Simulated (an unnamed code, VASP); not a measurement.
## Cu2O in VASP and in the unnamed code

```xyz
6
Lattice="4.2024 0.0000 0.0000 0.0000 4.2024 0.0000 0.0000 0.0000 4.2024" Properties=species:S:1:pos:R:3 pbc="T T T"
Cu    3.1518    1.0506    3.1518
Cu    3.1518    3.1518    1.0506
Cu    1.0506    3.1518    3.1518
Cu    1.0506    1.0506    1.0506
O     2.1012    2.1012    2.1012
O     0.0000    0.0000    0.0000
```

Alike in both runs: task single point; functional r2SCAN; dispersion rVV10; k mesh 6 × 6 × 6; occupations fermi-dirac, width 0.05 eV; no spin polarisation.

```csv
,VASP,unnamed code
version,VASP 6.6.1,unnamed code
potentials or method,"VASP PAW PBE potentials, release 64 (Cu, O)",unnamed-code PAW
plane-wave cutoff (eV),660,500
valence electrons in the cell,56,88
```

The unnamed code gave:

```
gap on the k mesh at the Fermi level (eV) : 0.86
least direct gap on the mesh (eV)         : 0.86
pressure (GPa)                            : 2.7
```

Which values does VASP return?

gap on the k mesh at the Fermi level (eV): 0.85; least direct gap on the mesh (eV): 0.85; pressure (GPa): 3.8.

VASP's potentials were made for PBE, not for r2SCAN. VASP's potentials hold 56 valence electrons a cell and the unnamed code's 88, so a difference there can come from the potentials and not from the codes.

How long it took:

- unnamed code: 8 s of wall time on 2 threads of an Arm Neoverse V1, started by `dft run input.yaml --threads 2 --pin off --max-ram 5120MiB --backend cpu --events-out ev --progress --plain --runs-dir out`.

Each run was timed once on a host shared with other jobs, which can slow it. A time includes anything else that the run computed. The unnamed code was a development build.
